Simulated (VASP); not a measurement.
## MoS2: single point with LDA

MoS2:

```xyz
3
Lattice="3.2699 0.0000 0.0000 -1.6350 2.8318 0.0000 0.0000 0.0000 6.3955" Properties=species:S:1:pos:R:3 pbc="T T T"
Mo    0.0000    0.0000    3.1978
S     1.6350    0.9439    4.7626
S     0.0000    1.8879    1.6329
```

```json
{
 "Program": "VASP 6.6.1",
 "Task": "single point",
 "Functional": "LDA",
 "Potentials or basis": "VASP PAW LDA potentials, release 64 (Mo_sv, S)",
 "Cutoff": "520 eV",
 "k mesh": "9 × 9 × 4",
 "Occupations": "fermi-dirac, width 0.05 eV",
 "Spin": "no spin polarisation",
 "Dipole correction": "no",
 "Further INCAR settings": "ALGO = Normal; EDIFF = 1e-06; NBANDS = 20"
}
```

```json
{
 "Pressure": "-10.3 GPa",
 "Largest force": "0.708 eV/Å",
 "Band gap on the k mesh": "zero (bands 13 and 14 overlap by 0.96 eV)"
}
```

Forces in eV/Å, atoms in the order of the input:
```
Mo   0.000  0.000  0.000
S    0.000  0.000 -0.708
S    0.000  0.000  0.708
```

Stress tensor (GPa, compression positive):
```
-11.13   0.00   0.00
  0.00 -11.13   0.00
  0.00   0.00  -8.52
```

Levels at points of the mesh, in eV from the Fermi level:
```
           k point  band 9  band 10  band 11  band 12  band 13  band 14  band 15  band 16  band 17  band 18
(0.00, 0.00, 0.00)   -3.85    -1.74    -1.00    -0.88    -0.88    -0.31    -0.31     3.06     3.06     5.67
(0.00, 0.00, 0.50)   -3.84    -3.46    -0.89    -0.89    -0.37    -0.37    -0.08     3.20     3.20     6.04
```

Wall time 25 s on 1 thread of Intel(R) Xeon(R) 6975P-C (Granite Rapids), with other jobs on the host, peak memory 0.17 GiB.

Caveat: the cell stands under tension.
